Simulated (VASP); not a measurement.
# YPCl (P4/nmm) in VASP: single point with PBEsol

Aim: the single point of YPCl with PBEsol.

Program: VASP 6.6.1. These are calculated values, not measurements. Logs are shortened: lines on timing, memory, paths and dates and some standing lists are left out, and cuts for length are marked.

**1. The cell of the first run**

The structure is tetragonal, space group P4/nmm (No. 129). Conventional cell: a = 4.095 Å, b = 4.095 Å, c = 6.922 Å, α = 90.00°, β = 90.00°, γ = 90.00°. Y (site symmetry 4mm) has 4 P at 2.40 Å and 5 Cl at 3.15 to 3.18 Å within 3.2 Å. Within 3.3 Å of P (site symmetry -4m2) lie 4 Y at 2.40 Å and 4 P at 2.90 Å and 4 Cl at 3.23 Å. Within 4.1 Å of Cl (site symmetry 4mm) lie 6 Y at 3.15 to 3.74 Å and 4 P at 3.23 Å and 8 Cl at 3.48 to 4.10 Å.

**2. Single point, PBEsol**

Contents of INCAR:

```
SYSTEM = YPCl
PREC = Accurate ; ENCUT = 500
EDIFF = 1E-6 ; ISMEAR = -1
SIGMA = 0.1 ; LREAL = .False.
LASPH = .True. ; NELM = 120
ALGO = Normal ; ISIF = 2
LWAVE = .False. ; LCHARG = .False.
GGA = PS ; NBANDS = 32
GGA_COMPAT = .False.
```

Contents of KPOINTS:

```
Automatic mesh
0
Gamma
  8 8 5
  0 0 0
```

Contents of POSCAR:

```
YPCl
1.0
    4.0952650000      0.0000000000      0.0000000000
    0.0000000000      4.0952650000      0.0000000000
    0.0000000000      0.0000000000      6.9219740000
Y P Cl
2 2 2
Direct
    0.0000000000      0.5000000000      0.1800000000
    0.5000000000      0.0000000000      0.8200000000
    0.0000000000      0.0000000000      0.0000000000
    0.5000000000      0.5000000000      0.0000000000
    0.0000000000      0.5000000000      0.6400000000
    0.5000000000      0.0000000000      0.3600000000
```

Potentials or basis: VASP PAW PBE potentials, release 64 (Y_sv, P, Cl).

Run with:

```
$ cat potpaw_PBE.64/Y_sv/POTCAR potpaw_PBE.64/P/POTCAR potpaw_PBE.64/Cl/POTCAR > POTCAR
$ mpirun -np 1 vasp_std > vasp.out
```

OUTCAR:

```text
SYSTEM = YPCl
   PREC = Accurate
   ENCUT = 500
   EDIFF = 1E-6
   ISMEAR = -1
   LREAL = .False.
   LASPH = .True.
   NELM = 120
   ISIF = 2
   GGA = PS

 ion  position               nearest neighbor table
   1  0.000  0.500  0.180-   3 2.40   4 2.40   3 2.40   4 2.40   6 3.15   6 3.15   6 3.15   6 3.15
                             5 3.18   2 3.82   2 3.82   2 3.82   2 3.82
   2  0.500  0.000  0.820-   3 2.40   4 2.40   4 2.40   3 2.40   5 3.15   5 3.15   5 3.15   5 3.15
                             6 3.18   1 3.82   1 3.82   1 3.82   1 3.82
   3  0.000  0.000  0.000-   1 2.40   2 2.40   1 2.40   2 2.40   4 2.90   4 2.90   4 2.90   4 2.90

   4  0.500  0.500  0.000-   1 2.40   2 2.40   2 2.40   1 2.40   3 2.90   3 2.90   3 2.90   3 2.90

   5  0.000  0.500  0.640-   2 3.15   2 3.15   2 3.15   2 3.15   1 3.18
   6  0.500  0.000  0.360-   1 3.15   1 3.15   1 3.15   1 3.15   2 3.18

  LATTYP: Found a simple tetragonal cell.
 ALAT       =     4.0952650000
 C/A-ratio  =     1.6902383606

  Lattice vectors:

 A1 = (   4.0952650000,   0.0000000000,   0.0000000000)
 A2 = (   0.0000000000,   4.0952650000,   0.0000000000)
 A3 = (   0.0000000000,   0.0000000000,   6.9219740000)

Analysis of symmetry for initial positions (statically):
=====================================================================
 Subroutine PRICEL returns:
 Original cell was already a primitive cell.

 Routine SETGRP: Setting up the symmetry group for a
 simple tetragonal supercell.

 Subroutine GETGRP returns: Found 16 space group operations
 (whereof  8 operations were pure point group operations)
 out of a pool of 16 trial point group operations.

The static configuration has the point symmetry D_2d.
 The point group associated with its full space group is D_4h.

Analysis of symmetry for dynamics (positions and initial velocities):
=====================================================================
 Subroutine PRICEL returns:
 Original cell was already a primitive cell.

 Routine SETGRP: Setting up the symmetry group for a
 simple tetragonal supercell.

 Subroutine GETGRP returns: Found 16 space group operations
 (whereof  8 operations were pure point group operations)
 out of a pool of 16 trial point group operations.

The dynamic configuration has the point symmetry D_2d.
 The point group associated with its full space group is D_4h.

 Subroutine INISYM returns: Found 16 space group operations
 (whereof  8 operations are pure point group operations),
 and found     1 'primitive' translations

----------------------------------------------------------------------------------------

                                     Primitive cell

  volume of cell :     116.0898

  direct lattice vectors                    reciprocal lattice vectors
     4.095265000  0.000000000  0.000000000     0.244184442  0.000000000  0.000000000
     0.000000000  4.095265000  0.000000000     0.000000000  0.244184442  0.000000000
     0.000000000  0.000000000  6.921974000     0.000000000  0.000000000  0.144467460

  length of vectors
     4.095265000  4.095265000  6.921974000     0.244184442  0.244184442  0.144467460

  position of ions in fractional coordinates (direct lattice)
     0.000000000  0.500000000  0.180000000
     0.500000000  0.000000000  0.820000000
     0.000000000  0.000000000  0.000000000
     0.500000000  0.500000000  0.000000000
     0.000000000  0.500000000  0.640000000
     0.500000000  0.000000000  0.360000000

  ion indices of the primitive-cell ions
   primitive index   ion index
                 1           1
                 2           2
                 3           3
                 4           4
                 5           5
                 6           6

----------------------------------------------------------------------------------------

 KPOINTS: Automatic mesh

Automatic generation of k-mesh.
 Grid dimensions read from file:
 generate k-points for:    8    8    5

 Generating k-lattice:

  Cartesian coordinates                     Fractional coordinates (reciprocal lattice)
     0.030523055  0.000000000  0.000000000     0.125000000  0.000000000  0.000000000
     0.000000000  0.030523055  0.000000000     0.000000000  0.125000000  0.000000000
     0.000000000  0.000000000  0.028893492     0.000000000  0.000000000  0.200000000

  Length of vectors
     0.030523055  0.030523055  0.028893492

  Shift w.r.t. Gamma in fractional coordinates (k-lattice)
     0.000000000  0.000000000  0.000000000

 Subroutine IBZKPT returns following result:
 ===========================================

 Found     45 irreducible k-points:

 Following reciprocal coordinates:
            Coordinates               Weight
  0.000000  0.000000  0.000000      1.000000
  0.125000  0.000000  0.000000      4.000000
  0.250000  0.000000  0.000000      4.000000
  0.375000  0.000000  0.000000      4.000000
  0.500000  0.000000  0.000000      2.000000
  0.125000  0.125000  0.000000      4.000000
[... 16 lines left out ...]
  0.375000  0.125000  0.200000     16.000000
  0.500000  0.125000  0.200000      8.000000
 [... further k-points ...]
   k-points           NKPTS =     45   k-points in BZ     NKDIM =     45   number of bands    NBANDS=     32
   number of dos      NEDOS =    301   number of ions     NIONS =      6
   total plane-waves  NPLWV =  45000
   dimension x,y,z NGX =    30 NGY =   30 NGZ =   50
   dimension x,y,z NGXF=    60 NGYF=   60 NGZF=  100
   ions per type =               2   2   2
   NGX,Y,Z   is equivalent  to a cutoff of  12.18, 12.18, 12.01 a.u.
   NGXF,Y,Z  is equivalent  to a cutoff of  24.36, 24.36, 24.02 a.u.
 SYSTEM =  YPCl
   PREC   = accura    normal or accurate (medium, high low for compatibility)
   ISTART =      0    job   : 0-new  1-cont  2-samecut
   ICHARG =      2    charge: 1-file 2-atom 10-const
   ISPIN  =      1    spin polarized calculation?
   LNONCOLLINEAR =      F non collinear calculations
   LSORBIT =      F    spin-orbit coupling
   LASPH  =      T    aspherical Exc in radial PAW
   ENCUT  =  500.0 eV  36.75 Ry    6.06 a.u.   7.47  7.47 12.62*2*pi/ulx,y,z
   NELM   =    120;   NELMIN=  2; NELMDL= -5     # of ELM steps
   EDIFF  = 0.1E-05   stopping-criterion for ELM
   LREAL  =      F    real-space projection
   EDIFFG = 0.1E-04   stopping-criterion for IOM
   NSW    =      0    number of steps for IOM
   IBRION =     -1    ionic relax: 0-MD 1-quasi-New 2-CG
   NFREE  =      0    steps in history (QN), initial steepest desc. (CG)
   ISIF   =      2    stress and relaxation
   ISYM   =      2    0-nonsym 1-usesym 2-fastsym
   POTIM  = 0.5000    time-step for ionic-motion
   TEBEG  =    0.0;   TEEND  =   0.0 temperature during run
   PSTRESS=    0.0 pullay stress
   NELECT =      46.0000    total number of electrons
   NUPDOWN=      -1.0000    fix difference up-down
   EMIN   =  10.00;   EMAX   =-10.00  energy-range for DOS
   EFERMI =   0.00;   METHOD = LEGACY
   ISMEAR =    -1;   SIGMA  =   0.10  broadening in eV -4-tet -1-fermi 0-gaus
   EFERMI_NEDOS =   21; number of points for ismear=-14 and -15
   IALGO  =     38    algorithm
   IMIX   =      4    mixing-type and parameters
     AMIX     =   0.40;   BMIX     =  1.00
     AMIX_MAG =   1.60;   BMIX_MAG =  1.00
  volume/ion in A,a.u.               =      19.35       130.57
  Fermi-wavevector in a.u.,A,eV,Ry     =   1.202438  2.272279 19.672089  1.445858
  Thomas-Fermi vector in A             =   2.338220
   LORBIT       =      0    0 simple, 1 ext, 2 COOP (PROOUT), +10 PAW based schemes
   GGA     = PS    functional components
   LHFCALC =     F    Hartree Fock is set to
   AEXX    =    0.0000 exact exchange contribution
   IVDW    =     0    specifies the selected vdW correction
   LEPSILON=     F    determine dielectric tensor
   LRPA    =     F    only Hartree local field effects (RPA)
 non-spin polarized calculation
  energy-cutoff  :      500.00
  volume of cell :      116.09
 maximum number of plane-waves:      3001
 NGX is ok and might be reduce to    30

 number of electron      46.0000007 magnetization

 Free energy of the ion-electron system (eV)
  ---------------------------------------------------
  ext. energy  EPLUGINS =         0.00000000
  ---------------------------------------------------
  free energy    TOTEN  =       -33.31260511 eV

  energy without entropy =      -33.26773908  energy(sigma->0) =      -33.29017209

 E-fermi :   5.0921     XC(G=0): -10.4476

 val. band max:        5.0911122382   @ k =   0.5000   0.2500   0.0000
 cond. band min:       5.2268002451   @ k =   0.3750   0.0000   0.0000
 fundamental gap:      0.1356880069
 Fermi energy:         5.0921160138

 k-point     1 :       0.0000    0.0000    0.0000
  band No.  band energies     occupation
      1     -36.5216      2.00000
      2     -36.4818      2.00000
      3     -17.1068      2.00000
      4     -16.8559      2.00000
      5     -16.8559      2.00000
      6     -16.7237      2.00000
[... 24 lines left out ...]
     31      11.1441      0.00000
     32      11.1441      0.00000

 k-point     2 :       0.1250    0.0000    0.0000
  band No.  band energies     occupation
      1     -36.5190      2.00000
      2     -36.4823      2.00000
      3     -17.1057      2.00000
      4     -16.8981      2.00000
      5     -16.8474      2.00000
      6     -16.7168      2.00000
[... 24 lines left out ...]
     31      11.2081      0.00000
     32      11.3708      0.00000
[... 733 lines left out ...]
     31      11.1933      0.00000
     32      11.6383      0.00000

 k-point    24 :       0.5000    0.1250    0.2000
  band No.  band energies     occupation
      1     -36.4936      2.00000
      2     -36.4936      2.00000
      3     -17.1173      2.00000
      4     -17.1173      2.00000
      5     -16.7923      2.00000
      6     -16.7923      2.00000
[... 24 lines left out ...]
     31      11.4372      0.00000
     32      11.4372      0.00000

 [... further k-points ...]

------------------------ aborting loop because EDIFF is reached ----------------------------------------

  FORCE on cell =-STRESS in cart. coord.  units (eV):
  Direction    XX          YY          ZZ          XY          YZ          ZX
  --------------------------------------------------------------------------------------
  -------------------------------------------------------------------------------------
  Total       17.2305734     17.2305734     18.6121393      0.0000000      0.0000000      0.0000000
  in kB      237.8024525    237.8024525    256.8697091      0.0000000      0.0000000      0.0000000
  external PRESSURE =     244.1582047 kB  Pullay stress =       0.0000000 kB

 VOLUME and BASIS-vectors are now :
 -----------------------------------------------------------------------------
  energy-cutoff  :      500.00
  volume of cell :      116.09
      direct lattice vectors                 reciprocal lattice vectors
     4.095265000  0.000000000  0.000000000     0.244184442  0.000000000  0.000000000
     0.000000000  4.095265000  0.000000000     0.000000000  0.244184442  0.000000000
     0.000000000  0.000000000  6.921974000     0.000000000  0.000000000  0.144467460

 POSITION                                       TOTAL-FORCE (eV/Angst)
 -----------------------------------------------------------------------------------
      0.00000      2.04763      1.24596         0.000000      0.000000      7.080097
      2.04763      0.00000      5.67602        -0.000000     -0.000000     -7.080097
      0.00000      0.00000      0.00000        -0.000000     -0.000000      0.000000
      2.04763      2.04763      0.00000        -0.000000      0.000000      0.000000
      0.00000      2.04763      4.43006        -0.000000     -0.000000     -1.215436
      2.04763      0.00000      2.49191        -0.000000      0.000000      1.215436
 -----------------------------------------------------------------------------------
    total drift:                                0.000000      0.000000     -0.000000

  FREE ENERGIE OF THE ION-ELECTRON SYSTEM (eV)
  ---------------------------------------------------
  free  energy   TOTEN  =       -33.3126051090 eV

  energy  without entropy=      -33.2677390769  energy(sigma->0) =      -33.29017209
```

Wall time 4.8 min (1 thread of Intel Xeon 8481C, shared host); peak memory 0.3 GiB.

Results:

- Free energy: -33.3126 eV
- Pressure: 24.4 GPa
- Largest force: 7.080 eV/Å
- Band gap on the k mesh: zero (bands 23 and 24 overlap by 1.48 eV)

Forces in eV/Å, atoms in the order of the input:
```
Y    0.000  0.000  7.080
Y    0.000  0.000 -7.080
P    0.000  0.000  0.000
P    0.000  0.000  0.000
Cl   0.000  0.000 -1.215
Cl   0.000  0.000  1.215
```

Stress tensor (GPa, compression positive):
```
23.78  0.00  0.00
 0.00 23.78  0.00
 0.00  0.00 25.69
```

Caveat: the cell stands under pressure; the PAW data sets were made with another functional, which shifts forces and pressure a little.

The gap in the log of VASP goes by the Fermi energy; the results here count the filled bands.